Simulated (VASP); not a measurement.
# BAs (F-43m) in VASP: a series of runs, part 3 of 3

VASP 6.6.1.

### Step 4. Single point, r2SCAN

POSCAR reads:

```
BAs
1.0
    0.0000000000      2.3918698977      2.3918698977
    2.3918698977      0.0000000000      2.3918698977
    2.3918698977      2.3918698977      0.0000000000
B As
1 1
Direct
    0.0000000000      0.0000000000      0.0000000000
    0.2500000000      0.2500000000      0.2500000000
```

INCAR.step1 reads:

```
SYSTEM = BAs
ALGO = Normal
EDIFF = 1E-5
ENCUT = 550
GGA = PE
GGA_COMPAT = .False.
ISMEAR = 0
LASPH = .True.
LCHARG = .False.
LREAL = .False.
LWAVE = .True.
NBANDS = 11
NELM = 120
PREC = Accurate
SIGMA = 0.01
```

INCAR.step2 reads:

```
SYSTEM = BAs
ALGO = Normal
EDIFF = 1E-6
ENCUT = 550
GGA_COMPAT = .False.
ISIF = 2
ISMEAR = 0
ISTART = 1
LASPH = .True.
LCHARG = .True.
LELF = .True.
LMIXTAU = .True.
LREAL = .False.
LVHAR = .True.
LWAVE = .False.
METAGGA = R2SCAN
NBANDS = 11
NELM = 120
PREC = Accurate
SIGMA = 0.01
```

KPOINTS reads:

```
k-points
0
Gamma
  6 6 6
  0 0 0
```

Potentials or basis: VASP PAW PBE potentials, release 64 (B, As).

Command:

```
cat potpaw_PBE.64/B/POTCAR potpaw_PBE.64/As/POTCAR > POTCAR
cp INCAR.step1 INCAR
mpirun -np 1 vasp_std > vasp.out
cp INCAR.step2 INCAR
mpirun -np 1 vasp_std > vasp.out
```

OUTCAR:

```text
SYSTEM = BAs
   EDIFF = 1E-6
   ENCUT = 550
   ISIF = 2
   ISMEAR = 0
   ISTART = 1
   LASPH = .True.
   LREAL = .False.
   METAGGA = R2SCAN
   NELM = 120
   PREC = Accurate

 ion  position               nearest neighbor table
   1  0.000  0.000  0.000-   2 2.07   2 2.07   2 2.07   2 2.07
   2  0.250  0.250  0.250-   1 2.07   1 2.07   1 2.07   1 2.07

  LATTYP: Found a face centered cubic cell.
 ALAT       =     4.7837397954

  Lattice vectors:

[... 400 lines left out ...]

------------------------ aborting loop because EDIFF is reached ----------------------------------------

  FORCE on cell =-STRESS in cart. coord.  units (eV):
  Direction    XX          YY          ZZ          XY          YZ          ZX
  --------------------------------------------------------------------------------------
  -------------------------------------------------------------------------------------
  Total        0.0493856      0.0493856      0.0493856      0.0000000      0.0000000     -0.0000000
  in kB        2.8911342      2.8911342      2.8911342      0.0000000      0.0000000     -0.0000000
  external PRESSURE =       2.8911342 kB  Pullay stress =       0.0000000 kB

 VOLUME and BASIS-vectors are now :
 -----------------------------------------------------------------------------
  energy-cutoff  :      550.00
  volume of cell :       27.37
      direct lattice vectors                 reciprocal lattice vectors
     0.000000000  2.391869898  2.391869898    -0.209041470  0.209041470  0.209041470
     2.391869898  0.000000000  2.391869898     0.209041470 -0.209041470  0.209041470
     2.391869898  2.391869898  0.000000000     0.209041470  0.209041470 -0.209041470

 POSITION                                       TOTAL-FORCE (eV/Angst)
 -----------------------------------------------------------------------------------
      0.00000      0.00000      0.00000        -0.000000     -0.000000     -0.000000
      1.19593      1.19593      1.19593         0.000000      0.000000      0.000000
 -----------------------------------------------------------------------------------
    total drift:                               -0.000000     -0.000000     -0.000000

  FREE ENERGIE OF THE ION-ELECTRON SYSTEM (eV)
  ---------------------------------------------------
  free  energy   TOTEN  =       -22.2382838632 eV

  energy  without entropy=      -22.2382838632  energy(sigma->0) =      -22.23828386
```

OUTCAR.step1:

```text
SYSTEM = BAs
   EDIFF = 1E-5
   ENCUT = 550
   GGA = PE
   ISMEAR = 0
   LASPH = .True.
   LREAL = .False.
[... 434 lines left out ...]
      0.00000      0.00000      0.00000        -0.000000      0.000000     -0.000000
      1.19593      1.19593      1.19593         0.000000     -0.000000      0.000000
 -----------------------------------------------------------------------------------
    total drift:                               -0.000000     -0.000000     -0.000000

  FREE ENERGIE OF THE ION-ELECTRON SYSTEM (eV)
  ---------------------------------------------------
  free  energy   TOTEN  =       -11.3903159610 eV

  energy  without entropy=      -11.3903159610  energy(sigma->0) =      -11.39031596
```

It took 22 s on 1 thread of Intel Xeon Platinum 8375C at 2.90GHz (Ice Lake), shared host; peak memory 0.16 GiB.

Results:

```
Free energy            : -22.2383 eV
Pressure               : 0.3 GPa
Band gap on the k mesh : 1.47 eV, indirect (least direct gap 3.44 eV)
```

Caveat: the PAW data sets were made with another functional, which shifts forces and pressure a little.

### Step 5. Single point, PBE

INCAR reads:

```
SYSTEM = BAs
PREC = Accurate
ENCUT = 500
EDIFF = 1E-6
ISMEAR = 0
SIGMA = 0.01
LREAL = .FALSE.
LASPH = .TRUE.
NELM = 120
ALGO = Normal
ISIF = 2
LWAVE = .FALSE.
LCHARG = .FALSE.
GGA = PE
NBANDS = 11
GGA_COMPAT = .FALSE.
```

KPOINTS reads:

```
regular mesh
0
G
  10 10 10
  0 0 0
```

POSCAR is that of step 4.

Potentials or basis: VASP PAW PBE potentials, release 64 (B, As).

Command:

```
cat potpaw_PBE.64/B/POTCAR potpaw_PBE.64/As/POTCAR > POTCAR
mpirun -np 1 vasp_std > vasp.out
```

OUTCAR:

```text
SYSTEM = BAs
   PREC = Accurate
   ENCUT = 500
   EDIFF = 1E-6
   ISMEAR = 0
   LREAL = .FALSE.
   LASPH = .TRUE.
   NELM = 120
   ISIF = 2
   GGA = PE

 ion  position               nearest neighbor table
   1  0.000  0.000  0.000-   2 2.07   2 2.07   2 2.07   2 2.07
   2  0.250  0.250  0.250-   1 2.07   1 2.07   1 2.07   1 2.07

  LATTYP: Found a face centered cubic cell.
 ALAT       =     4.7837397954

  Lattice vectors:

 A1 = (   0.0000000000,   2.3918698977,   2.3918698977)
 A2 = (   2.3918698977,   0.0000000000,   2.3918698977)
 A3 = (   2.3918698977,   2.3918698977,   0.0000000000)
[... 513 lines left out ...]
      7      14.8854      0.00000
      8      15.1205      0.00000
      9      18.0962      0.00000
     10      21.8426      0.00000
     11      21.9238      0.00000

 [... further k-points ...]
[... 5 lines left out ...]
  --------------------------------------------------------------------------------------
  -------------------------------------------------------------------------------------
  Total        0.4811464      0.4811464      0.4811464     -0.0000000      0.0000000     -0.0000000
  in kB       28.1672981     28.1672981     28.1672981     -0.0000000      0.0000000     -0.0000000
  external PRESSURE =      28.1672981 kB  Pullay stress =       0.0000000 kB

 VOLUME and BASIS-vectors are now :
 -----------------------------------------------------------------------------
  energy-cutoff  :      500.00
  volume of cell :       27.37
      direct lattice vectors                 reciprocal lattice vectors
     0.000000000  2.391869898  2.391869898    -0.209041470  0.209041470  0.209041470
     2.391869898  0.000000000  2.391869898     0.209041470 -0.209041470  0.209041470
     2.391869898  2.391869898  0.000000000     0.209041470  0.209041470 -0.209041470

 POSITION                                       TOTAL-FORCE (eV/Angst)
 -----------------------------------------------------------------------------------
      0.00000      0.00000      0.00000        -0.000000     -0.000000     -0.000000
      1.19593      1.19593      1.19593         0.000000      0.000000      0.000000
 -----------------------------------------------------------------------------------
    total drift:                               -0.000000     -0.000000     -0.000000

  FREE ENERGIE OF THE ION-ELECTRON SYSTEM (eV)
  ---------------------------------------------------
  free  energy   TOTEN  =       -11.4084124563 eV

  energy  without entropy=      -11.4084124563  energy(sigma->0) =      -11.40841246
```

OSZICAR:

```text
N       E                     dE             d eps       ncg     rms          rms(c)
DAV:   1     0.118327500166E+02    0.11833E+02   -0.37238E+03  1034   0.630E+02
DAV:   2    -0.113083182633E+02   -0.23141E+02   -0.22335E+02  1361   0.100E+02
DAV:   3    -0.120374932879E+02   -0.72918E+00   -0.72744E+00  1296   0.167E+01
DAV:   4    -0.120394671598E+02   -0.19739E-02   -0.19738E-02  1150   0.998E-01
DAV:   5    -0.120394701826E+02   -0.30228E-05   -0.30228E-05  1260   0.422E-02    0.490E+00
DAV:   6    -0.114731581930E+02    0.56631E+00   -0.15701E+00  1103   0.508E+00    0.238E+00
DAV:   7    -0.114146807277E+02    0.58477E-01   -0.19025E-01  1202   0.214E+00    0.980E-01
DAV:   8    -0.114079484597E+02    0.67323E-02   -0.20113E-02  1169   0.804E-01    0.978E-02
DAV:   9    -0.114082505131E+02   -0.30205E-03   -0.76165E-04  1181   0.159E-01    0.583E-02
DAV:  10    -0.114084063404E+02   -0.15583E-03   -0.19153E-04  1090   0.843E-02    0.121E-02
DAV:  11    -0.114084123113E+02   -0.59709E-05   -0.54563E-06  1270   0.156E-02    0.105E-02
DAV:  12    -0.114084124563E+02   -0.14506E-06   -0.27249E-06  1106   0.898E-03
   1 F= -.11408412E+02 E0= -.11408412E+02  d E =-.104640E-62
```

stdout:

```text
POSCAR found type information on POSCAR B As
 POSCAR found :  2 types and       2 ions
 scaLAPACK will be used
 LDA part: xc-table for (Slater+PW92), standard interpolation
 POSCAR, INCAR and KPOINTS ok, starting setup
 FFT: planning ... GRIDC
 FFT: planning ... GRID_SOFT
 FFT: planning ... GRID
 WAVECAR not read
 entering main loop
```

It took 10 s on 1 thread of Intel Xeon Platinum 8375C at 2.90GHz (Ice Lake), shared host; peak memory 0.16 GiB.

Results:

| Item | Value |
| --- | --- |
| Free energy | -11.4084 eV |
| Pressure | 2.8 GPa |
| Band gap on the k mesh | 1.18 eV, indirect (least direct gap 3.27 eV) |

### Step 6. Single point, HSE06

POSCAR is that of step 5.

INCAR.step1 reads:

```
SYSTEM = BAs
ALGO = Normal
EDIFF = 1E-5
ENCUT = 420
GGA = PE
GGA_COMPAT = .False.
ISIF = 2
ISMEAR = 0
LASPH = .True.
LREAL = .False.
LWAVE = .True.
NBANDS = 11
NELM = 120
PREC = Accurate
SIGMA = 0.01
```

INCAR.step2 reads:

```
SYSTEM = BAs
ALGO = Normal
EDIFF = 1E-6
ENCUT = 420
GGA = PE
GGA_COMPAT = .False.
HFSCREEN = 0.2079
ISIF = 2
ISMEAR = 0
ISTART = 1
LASPH = .True.
LCHARG = .True.
LELF = .True.
LHFCALC = .True.
LREAL = .False.
LVHAR = .True.
LWAVE = .False.
NBANDS = 11
NELM = 120
PREC = Accurate
PRECFOCK = Normal
SIGMA = 0.01
```

KPOINTS reads:

```
k-points
0
Gamma
  6 6 6
  0 0 0
```

Potentials or basis: VASP PAW PBE potentials, release 64 (B, As).

Command:

```
cat potpaw_PBE.64/B/POTCAR potpaw_PBE.64/As/POTCAR > POTCAR
cp INCAR.step1 INCAR
mpirun -np 1 vasp_std > vasp.out
cp INCAR.step2 INCAR
mpirun -np 1 vasp_std > vasp.out
```

Run time: 4.8 min. Hardware: 1 thread of Intel Xeon Platinum 8375C at 2.90GHz (Ice Lake), shared host; peak memory 0.24 GiB.

Results (log left out):

| Property | Result |
| --- | --- |
| Free energy | -13.2414 eV |
| Pressure | -1.2 GPa |
| Band gap on the k mesh | 1.95 eV, indirect (least direct gap 4.11 eV) |

Levels at points of the mesh, in eV from the valence-band top:
```tsv
k point	band 1	band 2	band 3	band 4	band 5	band 6	band 7	band 8	band 9
(0.00, 0.00, 0.00)	-16.91	0.00	0.00	0.00	4.11	4.11	4.11	5.82	10.60
(0.50, 0.00, 0.00)	-13.74	-9.66	-1.98	-1.98	3.54	5.69	5.69	10.01	14.05
(0.50, 0.50, 0.00)	-12.24	-9.46	-4.44	-4.44	2.08	2.15	12.90	12.90	14.40
```

Caveat: the PAW data sets were made with another functional, which shifts forces and pressure a little. A k mesh can miss the band edges.

### Step 7. Overview

| level | k mesh | cutoff (eV) | grid for exact exchange (PRECFOCK) | screening parameter | gap on the mesh (eV) | pressure (GPa) |
| --- | --- | --- | --- | --- | --- | --- |
| PBEsol | 6 × 6 × 6 | 500 | - | - | 1.18 | -0.5 |
| PBE | 8 × 8 × 8 | 500 | - | - | 1.19 | 2.8 |
| r2SCAN | 6 × 6 × 6 | 550 | - | - | 1.47 | 0.3 |
| PBE | 10 × 10 × 10 | 500 | - | - | 1.18 | 2.8 |
| HSE06 | 6 × 6 × 6 | 420 | Normal | 0.2079 1/Å | 1.95 | -1.2 |

Alike in all rows: task single point; potentials or basis VASP PAW PBE potentials, release 64 (B, As); no spin polarisation; cell as given; smearing gaussian 0.01 eV.

On the cell as given the gap runs from 1.18 eV (PBE) to 1.95 eV (HSE06); the meshes differ, which moves gaps too. The pressure there spans -1.2 GPa (HSE06) to 2.8 GPa (PBE); a positive pressure means that this level wants a larger cell, a negative one a smaller.

Caveats: the PAW data sets were made with another functional, which shifts forces and pressure a little (some runs).

Total energies depend on the potentials used, so only differences within one code and one set of settings carry meaning.
